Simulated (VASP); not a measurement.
# Tc12F (a cell with a defect) in VASP: relaxation of the atoms with PBE+D3(BJ)

Aim: the relaxation of the atoms of Tc12F (a cell with a defect) with PBE+D3(BJ).

Program: VASP 6.6.1. These are calculated values, not measurements. Logs are shortened: lines on timing, memory, paths and dates and some standing lists are left out, and cuts for length are marked.

### 1 The cell of the first run

The cell holds a defect, 13 atoms: a = 5.480 Å, b = 8.220 Å, c = 4.395 Å, α = 90.00°, β = 90.00°, γ = 120.00°.

### 2 Relaxation of the atoms, PBE+D3(BJ)

File INCAR:

```
PREC     = Accurate       # precision mode
ENCUT    = 520            # plane-wave cutoff, eV
EDIFF    = 1E-6           # SCF threshold, eV
ISMEAR   = -1             # smearing method
SIGMA    = 0.15           # smearing width, eV
LREAL    = F              # projectors in reciprocal space
LASPH    = T              # aspherical terms in the spheres
NELM     = 80             # most SCF steps
ALGO     = Normal         # electronic algorithm
ISIF     = 2              # what is computed and relaxed
LWAVE    = F              # write WAVECAR
LCHARG   = F              # write CHGCAR
GGA      = PE             # functional
IVDW     = 12             # dispersion correction
IBRION   = 2              # ionic algorithm
NSW      = 45             # ionic steps
EDIFFG   = -0.08          # ionic threshold
KPAR     = 2
```

File KPOINTS:

```
regular mesh
0
Gamma
  2 2 2
```

File POSCAR:

```
Tc12F
1.0
    5.4800000000      0.0000000000      0.0000000000
   -4.1100000000      7.1187290000      0.0000000000
    0.0000000000      0.0000000000      4.3949600000
Tc F
12 1
Direct
    0.0000000000      0.0000000000      0.0000000000
    0.1666667000      0.2222222000      0.5000000000
    0.0000000000      0.3333333000      0.0000000000
    0.1666667000      0.5555556000      0.5000000000
    0.0000000000      0.6666667000      0.0000000000
    0.1666667000      0.8888889000      0.5000000000
    0.5000000000      0.0000000000      0.0000000000
    0.6666667000      0.2222222000      0.5000000000
    0.5000000000      0.3333333000      0.0000000000
    0.6666667000      0.5555556000      0.5000000000
    0.5000000000      0.6666667000      0.0000000000
    0.6666667000      0.8888889000      0.5000000000
    0.3366359000      0.1162755000      0.2475469000
```

Potentials or basis: VASP PAW PBE potentials, release 64 (Tc_pv, F).

On the command line:

```bash
> cat potpaw_PBE.64/Tc_pv/POTCAR potpaw_PBE.64/F/POTCAR > POTCAR
> mpirun -np 2 vasp_std > vasp.out
```

OUTCAR:

```text
PREC = Accurate
   ENCUT = 520
   EDIFF = 1E-6
   ISMEAR = -1
   LREAL = F
   LASPH = T
   NELM = 80
   ISIF = 2
   GGA = PE
   IVDW = 12
   IBRION = 2
   NSW = 45
   EDIFFG = -0.08
 IVDW          = 12

 ion  position               nearest neighbor table
   1  0.000  0.000  0.000-  13 1.93  12 2.71  12 2.71   2 2.71   2 2.71   6 2.71   6 2.71   3 2.74
                             5 2.74   9 2.74  11 2.74   7 2.74   7 2.74
   2  0.167  0.222  0.500-  13 1.92   9 2.71   9 2.71   1 2.71   1 2.71   3 2.71   3 2.71   6 2.74
                            12 2.74   8 2.74   8 2.74  10 2.74   4 2.74
   3  0.000  0.333  0.000-   8 2.71   8 2.71   2 2.71   2 2.71   4 2.71   4 2.71   1 2.74   7 2.74
                             9 2.74   9 2.74  11 2.74   5 2.74
   4  0.167  0.556  0.500-  11 2.71  11 2.71   5 2.71   5 2.71   3 2.71   3 2.71   6 2.74  12 2.74
                            10 2.74  10 2.74   8 2.74   2 2.74
   5  0.000  0.667  0.000-  10 2.71  10 2.71   6 2.71   6 2.71   4 2.71   4 2.71   1 2.74   7 2.74
                            11 2.74  11 2.74   9 2.74   3 2.74
   6  0.167  0.889  0.500-  13 1.96   7 2.71   7 2.71   5 2.71   5 2.71   1 2.71   1 2.71   2 2.74
                             4 2.74   8 2.74  10 2.74  12 2.74  12 2.74
   7  0.500  0.000  0.000-  13 1.94   6 2.71   6 2.71   8 2.71   8 2.71  12 2.71  12 2.71  11 2.74
                             9 2.74   3 2.74   5 2.74   1 2.74   1 2.74
   8  0.667  0.222  0.500-  13 1.92   3 2.71   3 2.71   7 2.71   7 2.71   9 2.71   9 2.71  12 2.74
                             6 2.74   2 2.74   2 2.74   4 2.74  10 2.74
   9  0.500  0.333  0.000-  13 1.89   2 2.71   2 2.71   8 2.71   8 2.71  10 2.71  10 2.71   7 2.74
                             1 2.74   3 2.74   3 2.74   5 2.74  11 2.74
  10  0.667  0.556  0.500-   5 2.71   5 2.71  11 2.71  11 2.71   9 2.71   9 2.71  12 2.74   6 2.74
                             4 2.74   4 2.74   2 2.74   8 2.74
  11  0.500  0.667  0.000-   4 2.71   4 2.71  12 2.71  12 2.71  10 2.71  10 2.71   7 2.74   1 2.74
                             5 2.74   5 2.74   3 2.74   9 2.74
  12  0.667  0.889  0.500-   1 2.71   1 2.71  11 2.71  11 2.71   7 2.71   7 2.71   8 2.74  10 2.74
                             2 2.74   4 2.74   6 2.74   6 2.74
  13  0.337  0.116  0.248-   9 1.89   2 1.92   8 1.92   1 1.93   7 1.94   6 1.96

  LATTYP: Found a simple monoclinic cell.
 ALAT       =     5.4800000000
 B/A-ratio  =     0.8020000000
 C/A-ratio  =     1.3228756879
 COS(beta)  =    -0.1889822319

  Lattice vectors:

 A1 = (   5.4800000000,   0.0000000000,   0.0000000000)
 A2 = (   0.0000000000,   0.0000000000,   4.3949600000)
 A3 = (  -1.3700000000,  -7.1187290000,   0.0000000000)

Analysis of symmetry for initial positions (statically):
=====================================================================
 Subroutine PRICEL returns:
 Original cell was already a primitive cell.

 Routine SETGRP: Setting up the symmetry group for a
 simple monoclinic supercell.

 Subroutine GETGRP returns: Found  1 space group operations
 (whereof  1 operations were pure point group operations)
 out of a pool of  4 trial point group operations.

The static configuration has the point symmetry C_1 .

Analysis of symmetry for dynamics (positions and initial velocities):
=====================================================================
 Subroutine PRICEL returns:
 Original cell was already a primitive cell.

 Routine SETGRP: Setting up the symmetry group for a
 simple monoclinic supercell.

 Subroutine GETGRP returns: Found  1 space group operations
 (whereof  1 operations were pure point group operations)
 out of a pool of  4 trial point group operations.

The dynamic configuration has the point symmetry C_1 .

 Subroutine INISYM returns: Found  1 space group operations
 (whereof  1 operations are pure point group operations),
 and found     1 'primitive' translations

----------------------------------------------------------------------------------------

                                     Primitive cell

  volume of cell :     171.4502

  direct lattice vectors                    reciprocal lattice vectors
     5.480000000  0.000000000  0.000000000     0.182481752  0.105355886  0.000000000
    -4.110000000  7.118729000  0.000000000     0.000000000  0.140474514  0.000000000
     0.000000000  0.000000000  4.394960000     0.000000000  0.000000000  0.227533356

  length of vectors
     5.480000000  8.220000157  4.394960000     0.210711776  0.140474514  0.227533356

  position of ions in fractional coordinates (direct lattice)
     0.000000000  0.000000000  0.000000000
     0.166666700  0.222222200  0.500000000
     0.000000000  0.333333300  0.000000000
     0.166666700  0.555555600  0.500000000
     0.000000000  0.666666700  0.000000000
     0.166666700  0.888888900  0.500000000
     0.500000000  0.000000000  0.000000000
     0.666666700  0.222222200  0.500000000
     0.500000000  0.333333300  0.000000000
     0.666666700  0.555555600  0.500000000
     0.500000000  0.666666700  0.000000000
     0.666666700  0.888888900  0.500000000
     0.336635900  0.116275500  0.247546900

  ion indices of the primitive-cell ions
   primitive index   ion index
                 1           1
                 2           2
                 3           3
                 4           4
                 5           5
                 6           6
                 7           7
                 8           8
                 9           9
                10          10
                11          11
                12          12
                13          13

----------------------------------------------------------------------------------------

 KPOINTS: regular mesh

Automatic generation of k-mesh.
 Grid dimensions read from file:
 generate k-points for:    2    2    2

 Generating k-lattice:

  Cartesian coordinates                     Fractional coordinates (reciprocal lattice)
     0.091240876  0.052677943  0.000000000     0.500000000  0.000000000  0.000000000
     0.000000000  0.070237257  0.000000000     0.000000000  0.500000000  0.000000000
     0.000000000  0.000000000  0.113766678     0.000000000  0.000000000  0.500000000

  Length of vectors
     0.105355888  0.070237257  0.113766678

  Shift w.r.t. Gamma in fractional coordinates (k-lattice)
     0.000000000  0.000000000  0.000000000

 Subroutine IBZKPT returns following result:
 ===========================================

 Found      8 irreducible k-points:

 Following reciprocal coordinates:
            Coordinates               Weight
  0.000000  0.000000  0.000000      1.000000
  0.500000  0.000000  0.000000      1.000000
  0.000000  0.500000  0.000000      1.000000
  0.500000  0.500000  0.000000      1.000000
  0.000000  0.000000  0.500000      1.000000
  0.500000  0.000000  0.500000      1.000000
  0.000000  0.500000  0.500000      1.000000
  0.500000  0.500000  0.500000      1.000000
   k-points           NKPTS =      8   k-points in BZ     NKDIM =      8   number of bands    NBANDS=     97
   number of dos      NEDOS =    301   number of ions     NIONS =     13
   total plane-waves  NPLWV =  96768
   dimension x,y,z NGX =    42 NGY =   64 NGZ =   36
   dimension x,y,z NGXF=    84 NGYF=  128 NGZF=   72
   ions per type =              12   1
   NGX,Y,Z   is equivalent  to a cutoff of  12.74, 12.94, 13.62 a.u.
   NGXF,Y,Z  is equivalent  to a cutoff of  25.48, 25.89, 27.24 a.u.
 SYSTEM =  unknown system
   PREC   = accura    normal or accurate (medium, high low for compatibility)
   ISTART =      0    job   : 0-new  1-cont  2-samecut
   ICHARG =      2    charge: 1-file 2-atom 10-const
   ISPIN  =      1    spin polarized calculation?
   LNONCOLLINEAR =      F non collinear calculations
   LSORBIT =      F    spin-orbit coupling
   LASPH  =      T    aspherical Exc in radial PAW
   ENCUT  =  520.0 eV  38.22 Ry    6.18 a.u.  10.19 15.28  8.17*2*pi/ulx,y,z
   NELM   =     80;   NELMIN=  2; NELMDL= -5     # of ELM steps
   EDIFF  = 0.1E-05   stopping-criterion for ELM
   LREAL  =      F    real-space projection
   EDIFFG = -.8E-01   stopping-criterion for IOM
   NSW    =     45    number of steps for IOM
   IBRION =      2    ionic relax: 0-MD 1-quasi-New 2-CG
   NFREE  =      1    steps in history (QN), initial steepest desc. (CG)
   ISIF   =      2    stress and relaxation
   ISYM   =      2    0-nonsym 1-usesym 2-fastsym
   POTIM  = 0.5000    time-step for ionic-motion
   TEBEG  =    0.0;   TEEND  =   0.0 temperature during run
   PSTRESS=    0.0 pullay stress
   NELECT =     163.0000    total number of electrons
   NUPDOWN=      -1.0000    fix difference up-down
   EMIN   =  10.00;   EMAX   =-10.00  energy-range for DOS
   EFERMI =   0.00;   METHOD = LEGACY
   ISMEAR =    -1;   SIGMA  =   0.15  broadening in eV -4-tet -1-fermi 0-gaus
   EFERMI_NEDOS =   21; number of points for ismear=-14 and -15
   IALGO  =     38    algorithm
   IMIX   =      4    mixing-type and parameters
     AMIX     =   0.40;   BMIX     =  1.00
     AMIX_MAG =   1.60;   BMIX_MAG =  1.00
  volume/ion in A,a.u.               =      13.19        89.00
  Fermi-wavevector in a.u.,A,eV,Ry     =   1.609749  3.041984 35.256648  2.591290
  Thomas-Fermi vector in A             =   2.705409
   LORBIT       =      0    0 simple, 1 ext, 2 COOP (PROOUT), +10 PAW based schemes
   GGA     = PE    functional components
   LHFCALC =     F    Hartree Fock is set to
   AEXX    =    0.0000 exact exchange contribution
   IVDW    =    12    specifies the selected vdW correction
   LEPSILON=     F    determine dielectric tensor
   LRPA    =     F    only Hartree local field effects (RPA)
 conjugate gradient relaxation of ions
 non-spin polarized calculation
  energy-cutoff  :      520.00
  volume of cell :      171.45
 maximum number of plane-waves:      4640
 NGX is ok and might be reduce to    42

--------------------------------------- Ionic step        1  -------------------------------------------

 number of electron     163.0000003 magnetization

 Free energy of the ion-electron system (eV)
  ---------------------------------------------------
  ext. energy  EPLUGINS =         0.00000000
  ---------------------------------------------------
  free energy    TOTEN  =      -120.81409513 eV

  energy without entropy =     -119.85787393  energy(sigma->0) =     -120.33598453

------------------------ aborting loop because EDIFF is reached ----------------------------------------

 Edisp (eV)   -7.93962

 E8    (eV) :    -3.6529
[... 138 lines left out ...]
  FREE ENERGIE OF THE ION-ELECTRON SYSTEM (eV)
  ---------------------------------------------------
  free  energy   TOTEN  =      -132.2489785121 eV

  energy  without entropy=     -131.2877612095  energy(sigma->0) =     -131.76836986

[... ionic steps 4 to 8 ...]

--------------------------------------- Ionic step        9  -------------------------------------------

 number of electron     163.0000001 magnetization

------------------------ aborting loop because EDIFF is reached ----------------------------------------
[... 97 lines left out ...]
--------------------------------------- Ionic step       11  -------------------------------------------

 number of electron     162.9999997 magnetization

 Free energy of the ion-electron system (eV)
  ---------------------------------------------------
  ext. energy  EPLUGINS =         0.00000000
  ---------------------------------------------------
  free energy    TOTEN  =      -124.46546817 eV

  energy without entropy =     -123.57937559  energy(sigma->0) =     -124.02242188

 E-fermi :  13.3200     XC(G=0): -13.9519

 val. band max:       13.2866792473   @ k =   0.5000   0.0000   0.0000
 cond. band min:      13.3593484018   @ k =   0.0000   0.0000   0.5000
 fundamental gap:      0.0726691545
 Fermi energy:        13.3200315241

 k-point     1 :       0.0000    0.0000    0.0000
  band No.  band energies     occupation
      1     -26.5463      2.00000
      2     -26.3811      2.00000
      3     -26.2868      2.00000
      4     -26.1939      2.00000
      5     -26.1194      2.00000
      6     -26.0204      2.00000
[... 757 lines left out ...]
     92      15.4163      0.00000
     93      15.6298      0.00000
 [bands above 93 left out]

------------------------ aborting loop because EDIFF is reached ----------------------------------------

 Edisp (eV)   -7.93901

 E8    (eV) :    -3.6526
[... 36 lines left out ...]
  FREE ENERGIE OF THE ION-ELECTRON SYSTEM (eV)
  ---------------------------------------------------
  free  energy   TOTEN  =      -132.4044807166 eV

  energy  without entropy=     -131.5183881342  energy(sigma->0) =     -131.96143443

 reached required accuracy - stopping structural energy minimisation
```

It took 15 min on 2 MPI ranks of Intel Xeon Platinum 8259CL at 2.50GHz (Skylake/Cascade Lake), shared host; peak memory 0.35 GiB.

Results:

```
Free energy                  : -132.4045 eV
Energy gained by relaxing    : 280.8 meV/atom
Ionic steps                  : 11
Pressure after relaxing      : 16.1 GPa
Largest force after relaxing : 0.053 eV/Å
Band gap on the k mesh       : zero (an odd number of electrons rules out a gap without spin polarisation)
Dispersion energy per atom   : -0.611 eV
```

Forces on the atoms (eV/Å):
```
Tc  -0.045 -0.001 -0.028
Tc   0.038 -0.007 -0.001
Tc  -0.007  0.014 -0.004
Tc  -0.002 -0.006 -0.020
Tc   0.050 -0.016  0.004
Tc  -0.007 -0.004 -0.023
Tc  -0.004 -0.007 -0.007
Tc   0.004 -0.008  0.014
Tc   0.005 -0.020  0.013
Tc  -0.036  0.022  0.003
Tc  -0.007  0.039  0.011
Tc   0.013 -0.017  0.016
F   -0.001  0.010  0.023
```

Stress tensor (GPa, compression positive):
```
20.47  0.29 -0.69
 0.29 15.45  1.58
-0.69  1.58 12.51
```

Step by step:
```
step  energy change (eV)  largest force (eV/Å)  pressure (GPa)
   1              0.0000                6.3646           16.73
   2             -2.9745                3.4358           21.39
   3             -3.4953                1.1762           15.68
   4             -3.5001                1.2160           16.00
   5             -3.6296                0.2767           16.13
   6             -3.6296                0.2891           16.15
   7             -3.6424                0.1539           16.26
   8             -3.6428                0.1500           16.29
   9             -3.6477                0.1064           16.19
  10             -3.6492                0.1084           16.12
  11             -3.6508                0.0532           16.14
```

Final structure:
```
Tc F
1.0
     5.48000    0.00000    0.00000
    -4.11000    7.11873    0.00000
     0.00000    0.00000    4.39496
Tc F
12 1
Cartesian
  1.2165 7.0163 4.2935
  -0.1552 1.6649 2.3272
  -1.3680 2.3796 0.0071
  -1.3320 4.0124 2.2139
  -2.7156 4.7361 4.3672
  -2.7564 6.1088 2.2639
  -1.2148 7.0398 4.2642
  2.8941 1.6890 2.2982
  1.3863 2.6013 4.3277
  1.3443 3.9705 2.2239
  -0.0395 4.6923 4.3797
  -0.0032 6.3258 2.1890
  1.3703 0.7950 1.0922
```

Caveat: the k points lie up to 0.71 Å⁻¹ apart, too coarse for converged energies and pressures of a metal; the relaxation stopped at a loose force limit of 0.08 eV/Å, so its end isn't a converged minimum.

The gap in the log of VASP goes by the Fermi energy; the results here count the filled bands.